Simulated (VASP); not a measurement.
# KCl (Fm-3m) in VASP: a series of runs, part 2 of 2

VASP 6.6.1. Earlier steps stand in the parts before.

### 3 Single point, PBE (Cs replaced by K, lengths x 0.929, strained)

Contents of INCAR:

```
SYSTEM = KCl
ALGO = Normal
EDIFF = 1E-6
ENCUT = 500
GGA = PE
GGA_COMPAT = .False.
ISIF = 2
ISMEAR = 0
LASPH = .True.
LCHARG = .False.
LREAL = .False.
LWAVE = .False.
NBANDS = 15
NELM = 120
PREC = Accurate
SIGMA = 0.02
```

Contents of KPOINTS:

```
k-points
0
Gamma
  6 6 6
  0 0 0
```

Contents of POSCAR:

```
KCl
1.0
    0.0000000000      3.1890087349      3.1890087349
    3.1890087349      0.0000000000      3.1890087349
    3.1890087349      3.1890087349      0.0000000000
K Cl
1 1
Direct
    0.0000000000      0.0000000000      0.0000000000
    0.5000000000      0.5000000000      0.5000000000
```

Potentials or basis: VASP PAW PBE potentials, release 64 (K_sv, Cl).

Run with:

```bash
> cat potpaw_PBE.64/K_sv/POTCAR potpaw_PBE.64/Cl/POTCAR > POTCAR
> mpirun -np 1 vasp_std > vasp.out
```

OUTCAR:

```text
SYSTEM = KCl
   EDIFF = 1E-6
   ENCUT = 500
   GGA = PE
   ISIF = 2
   ISMEAR = 0
   LASPH = .True.
   LREAL = .False.
   NELM = 120
   PREC = Accurate

 ion  position               nearest neighbor table
   1  0.000  0.000  0.000-   2 3.19   2 3.19   2 3.19   2 3.19   2 3.19   2 3.19
   2  0.500  0.500  0.500-   1 3.19   1 3.19   1 3.19   1 3.19   1 3.19   1 3.19

  LATTYP: Found a face centered cubic cell.
 ALAT       =     6.3780174698

  Lattice vectors:

 A1 = (   0.0000000000,   3.1890087349,   3.1890087349)
 A2 = (   3.1890087349,   0.0000000000,   3.1890087349)
 A3 = (   3.1890087349,   3.1890087349,   0.0000000000)

Analysis of symmetry for initial positions (statically):
=====================================================================
 Subroutine PRICEL returns:
 Original cell was already a primitive cell.

 Routine SETGRP: Setting up the symmetry group for a
 face centered cubic supercell.

 Subroutine GETGRP returns: Found 48 space group operations
 (whereof 48 operations were pure point group operations)
 out of a pool of 48 trial point group operations.

The static configuration has the point symmetry O_h .

Analysis of symmetry for dynamics (positions and initial velocities):
=====================================================================
 Subroutine PRICEL returns:
 Original cell was already a primitive cell.

 Routine SETGRP: Setting up the symmetry group for a
 face centered cubic supercell.

 Subroutine GETGRP returns: Found 48 space group operations
 (whereof 48 operations were pure point group operations)
 out of a pool of 48 trial point group operations.

The dynamic configuration has the point symmetry O_h .

 Subroutine INISYM returns: Found 48 space group operations
 (whereof 48 operations are pure point group operations),
 and found     1 'primitive' translations

[... 113 lines left out ...]
   IVDW    =     0    specifies the selected vdW correction
   LEPSILON=     F    determine dielectric tensor
   LRPA    =     F    only Hartree local field effects (RPA)
 non-spin polarized calculation
 Gauss-broadening in eV      SIGMA  =   0.02
  energy-cutoff  :      500.00
  volume of cell :       64.86
 maximum number of plane-waves:      1676
 NGX is ok and might be reduce to    36
   NGX = 17   NGY = 17   NGZ = 17

 number of electron      15.9999998 magnetization

 Free energy of the ion-electron system (eV)
  ---------------------------------------------------
  ext. energy  EPLUGINS =         0.00000000
  ---------------------------------------------------
  free energy    TOTEN  =        -6.81075740 eV

  energy without entropy =       -6.81075740  energy(sigma->0) =       -6.81075740

 E-fermi :  -1.8011     XC(G=0):  -7.3761

 val. band max:       -1.9972501713   @ k =   0.0000   0.0000   0.0000
 cond. band min:       3.0531228065   @ k =   0.0000   0.0000   0.0000
 fundamental gap:      5.0503729778
 Fermi energy:        -1.8011068475

 k-point     1 :       0.0000    0.0000    0.0000
  band No.  band energies     occupation
      1     -29.2958      2.00000
      2     -14.0715      2.00000
      3     -12.7555      2.00000
      4     -12.7555      2.00000
      5     -12.7555      2.00000
      6      -1.9973      2.00000
      7      -1.9973      2.00000
      8      -1.9973      2.00000
      9       3.0531      0.00000
     10       6.3575      0.00000
     11       6.3575      0.00000
     12       6.3575      0.00000
     13       7.2121      0.00000
     14       7.2121      0.00000
[... 257 lines left out ...]
      2     -14.0487      2.00000
      3     -12.8577      2.00000
      4     -12.8212      2.00000
      5     -12.7048      2.00000
      6      -2.5440      2.00000
      7      -2.3901      2.00000
      8      -2.3394      2.00000
      9       5.2444      0.00000
     10       6.8048      0.00000
     11       6.8864      0.00000
     12       8.0019      0.00000
     13       8.8137      0.00000
     14       9.5477      0.00000
     15      10.0709      0.00000

------------------------ aborting loop because EDIFF is reached ----------------------------------------

  FORCE on cell =-STRESS in cart. coord.  units (eV):
  Direction    XX          YY          ZZ          XY          YZ          ZX
  --------------------------------------------------------------------------------------
  -------------------------------------------------------------------------------------
  Total        0.0148861      0.0148861      0.0148861      0.0000000      0.0000000      0.0000000
  in kB        0.3677004      0.3677004      0.3677004      0.0000000      0.0000000      0.0000000
  external PRESSURE =       0.3677004 kB  Pullay stress =       0.0000000 kB

 VOLUME and BASIS-vectors are now :
 -----------------------------------------------------------------------------
  energy-cutoff  :      500.00
  volume of cell :       64.86
      direct lattice vectors                 reciprocal lattice vectors
     0.000000000  3.189008735  3.189008735    -0.156788533  0.156788533  0.156788533
     3.189008735  0.000000000  3.189008735     0.156788533 -0.156788533  0.156788533
     3.189008735  3.189008735  0.000000000     0.156788533  0.156788533 -0.156788533

 POSITION                                       TOTAL-FORCE (eV/Angst)
 -----------------------------------------------------------------------------------
      0.00000      0.00000      0.00000         0.000000      0.000000      0.000000
      3.18901      3.18901      3.18901        -0.000000     -0.000000     -0.000000
 -----------------------------------------------------------------------------------
    total drift:                                0.000000      0.000000      0.000000

  FREE ENERGIE OF THE ION-ELECTRON SYSTEM (eV)
  ---------------------------------------------------
  free  energy   TOTEN  =        -6.8107574037 eV

  energy  without entropy=       -6.8107574037  energy(sigma->0) =       -6.81075740
```

OSZICAR:

```text
N       E                     dE             d eps       ncg     rms          rms(c)
DAV:   1     0.995022831198E+02    0.99502E+02   -0.67666E+03   480   0.915E+02
DAV:   2    -0.757182874735E+00   -0.10026E+03   -0.93358E+02   635   0.230E+02
DAV:   3    -0.687889672614E+01   -0.61217E+01   -0.60886E+01   648   0.513E+01
DAV:   4    -0.711211147963E+01   -0.23321E+00   -0.23317E+00   756   0.881E+00
DAV:   5    -0.711394353042E+01   -0.18321E-02   -0.18320E-02   648   0.867E-01    0.316E+00
DAV:   6    -0.681297245549E+01    0.30097E+00   -0.43743E-01   592   0.325E+00    0.258E+00
DAV:   7    -0.679679654433E+01    0.16176E-01   -0.10274E-01   655   0.179E+00    0.151E+00
DAV:   8    -0.680932628634E+01   -0.12530E-01   -0.16476E-02   615   0.947E-01    0.180E-01
DAV:   9    -0.681014767031E+01   -0.82138E-03   -0.10113E-03   620   0.199E-01    0.991E-02
DAV:  10    -0.681074957770E+01   -0.60191E-03   -0.63030E-04   515   0.158E-01    0.200E-02
DAV:  11    -0.681075391447E+01   -0.43368E-05   -0.22765E-05   680   0.263E-02    0.620E-03
DAV:  12    -0.681075696191E+01   -0.30474E-05   -0.34294E-06   535   0.130E-02    0.476E-03
DAV:  13    -0.681075740367E+01   -0.44175E-06   -0.63248E-07   471   0.441E-03
   1 F= -.68107574E+01 E0= -.68107574E+01  d E =-.265735E-45
```

Wall time 29 s (1 thread of Intel Xeon 8259CL, shared host); peak memory 0.2 GiB.

Results:

| Quantity | Value |
| --- | --- |
| Free energy | -6.8108 eV |
| Pressure | 0.0 GPa |
| Band gap on the k mesh | 5.05 eV, direct |

Caveat: the cell differs from its parent crystal (Cs replaced by K, lengths x 0.929, strained).

### 4 Single point, PBE (Cs replaced by K, lengths x 0.929, strained)

Contents of INCAR:

```
SYSTEM = KCl
ALGO = Normal
EDIFF = 1E-6
ENCUT = 500
GGA = PE
GGA_COMPAT = .FALSE.
ISIF = 2
ISMEAR = 0
LASPH = .TRUE.
LCHARG = .TRUE.
LELF = .TRUE.
LREAL = .FALSE.
LVHAR = .TRUE.
LWAVE = .FALSE.
NBANDS = 15
NELM = 120
PREC = Accurate
SIGMA = 0.1
```

Contents of KPOINTS:

```
k-points
0
G
  6 6 6
  0 0 0
```

Contents of POSCAR:

```
KCl
1.0
    0.0000000000      3.2201785899      3.2201785899
    3.2201785899      0.0000000000      3.2201785899
    3.2201785899      3.2201785899      0.0000000000
K Cl
1 1
Direct
    0.0000000000      0.0000000000      0.0000000000
    0.5000000000      0.5000000000      0.5000000000
```

Run with:

```bash
> cat potpaw_PBE.64/K_sv/POTCAR potpaw_PBE.64/Cl/POTCAR > POTCAR
> mpirun -np 1 vasp_std > vasp.out
```

Run time: 35 s. Hardware: 1 thread of Intel Xeon 8259CL, shared host; peak memory 0.2 GiB.

The run converged. Its results:

```
Free energy            : -6.8090 eV
Pressure               : -0.4 GPa
Band gap on the k mesh : 4.96 eV, direct
```

Levels at points of the mesh, in eV from the valence-band top:
```tsv
k point	band 4	band 5	band 6	band 7	band 8	band 9	band 10	band 11	band 12	band 13
(0.00, 0.00, 0.00)	-10.83	-10.83	0.00	0.00	0.00	4.96	8.33	8.33	8.33	9.17
(0.50, 0.00, 0.00)	-10.84	-10.63	-0.94	-0.27	-0.27	7.39	8.32	10.29	10.29	11.16
(0.50, 0.50, 0.00)	-10.88	-10.88	-0.61	-0.21	-0.21	6.58	8.03	9.67	10.09	10.34
```

Caveat: the cell differs from its parent crystal (Cs replaced by K, lengths x 0.929, strained).

### 5 Single point, PBE (Cs replaced by K, lengths x 0.929, strained)

Contents of INCAR:

```
PREC = Accurate ; ENCUT = 500
EDIFF = 1E-6 ; ISMEAR = 0
SIGMA = 0.02 ; LREAL = False
LASPH = True ; NELM = 120
ALGO = Normal ; ISIF = 2
LWAVE = False ; LCHARG = False
GGA = PE ; NBANDS = 15
GGA_COMPAT = False
```

Contents of KPOINTS:

```
regular mesh
0
Gamma
  6 6 6
```

POSCAR is that of step 4.

Potentials or basis: VASP PAW PBE potentials, release 64 (K_sv, Cl).

Run with:

```bash
> cat potpaw_PBE.64/K_sv/POTCAR potpaw_PBE.64/Cl/POTCAR > POTCAR
> mpirun -np 1 vasp_std > vasp.out
```

OUTCAR:

```text
PREC = Accurate
   ENCUT = 500
   EDIFF = 1E-6
   ISMEAR = 0
   LREAL = False
   LASPH = True
   NELM = 120
   ISIF = 2
   GGA = PE

 ion  position               nearest neighbor table
   1  0.000  0.000  0.000-   2 3.22   2 3.22   2 3.22   2 3.22   2 3.22   2 3.22
   2  0.500  0.500  0.500-   1 3.22   1 3.22   1 3.22   1 3.22   1 3.22   1 3.22

  LATTYP: Found a face centered cubic cell.
 ALAT       =     6.4403571798

  Lattice vectors:

 A1 = (   0.0000000000,   3.2201785899,   3.2201785899)
[... 464 lines left out ...]
------------------------ aborting loop because EDIFF is reached ----------------------------------------

  FORCE on cell =-STRESS in cart. coord.  units (eV):
  Direction    XX          YY          ZZ          XY          YZ          ZX
  --------------------------------------------------------------------------------------
  -------------------------------------------------------------------------------------
  Total       -0.1738557     -0.1738557     -0.1738557     -0.0000000      0.0000000     -0.0000000
  in kB       -4.1708983     -4.1708983     -4.1708983     -0.0000000      0.0000000     -0.0000000
  external PRESSURE =      -4.1708983 kB  Pullay stress =       0.0000000 kB

 VOLUME and BASIS-vectors are now :
 -----------------------------------------------------------------------------
  energy-cutoff  :      500.00
  volume of cell :       66.78
      direct lattice vectors                 reciprocal lattice vectors
     0.000000000  3.220178590  3.220178590    -0.155270891  0.155270891  0.155270891
     3.220178590  0.000000000  3.220178590     0.155270891 -0.155270891  0.155270891
     3.220178590  3.220178590  0.000000000     0.155270891  0.155270891 -0.155270891

 POSITION                                       TOTAL-FORCE (eV/Angst)
 -----------------------------------------------------------------------------------
      0.00000      0.00000      0.00000         0.000000     -0.000000     -0.000000
      3.22018      3.22018      3.22018         0.000000      0.000000      0.000000
 -----------------------------------------------------------------------------------
    total drift:                                0.000000      0.000000      0.000000

  FREE ENERGIE OF THE ION-ELECTRON SYSTEM (eV)
  ---------------------------------------------------
  free  energy   TOTEN  =        -6.8089873652 eV

  energy  without entropy=       -6.8089873652  energy(sigma->0) =       -6.80898737
```

stdout:

```text
POSCAR found type information on POSCAR K Cl
 POSCAR found :  2 types and       2 ions
 scaLAPACK will be used
 LDA part: xc-table for (Slater+PW92), standard interpolation
 POSCAR, INCAR and KPOINTS ok, starting setup
 FFT: planning ... GRIDC
 FFT: planning ... GRID_SOFT
 FFT: planning ... GRID
 WAVECAR not read
 entering main loop
```

It took 33 s on 1 thread of Intel Xeon 8259CL, shared host; peak memory 0.2 GiB.

Results:

```
Free energy            : -6.8090 eV
Pressure               : -0.4 GPa
Band gap on the k mesh : 4.96 eV, direct
```

Caveat: the cell differs from its parent crystal (Cs replaced by K, lengths x 0.929, strained).

### 6 The runs side by side

```csv
cell,smearing,gap on the mesh (eV),pressure (GPa)
"a = 4.510 Å, angles 60.0°, 2 atoms",gaussian 0.1 eV,5.05,0.0
"a = 4.510 Å, angles 60.0°, 2 atoms",gaussian 0.02 eV,5.05,0.0
"a = 4.554 Å, angles 60.0°, 2 atoms",gaussian 0.1 eV,4.96,-0.4
"a = 4.554 Å, angles 60.0°, 2 atoms",gaussian 0.02 eV,4.96,-0.4
```

Alike in all rows: task single point; level PBE; potentials or basis VASP PAW PBE potentials, release 64 (K_sv, Cl); no spin polarisation; k mesh 6 × 6 × 6; cutoff (eV) 500.

Absolute energies hang on the potentials; compare differences alone.
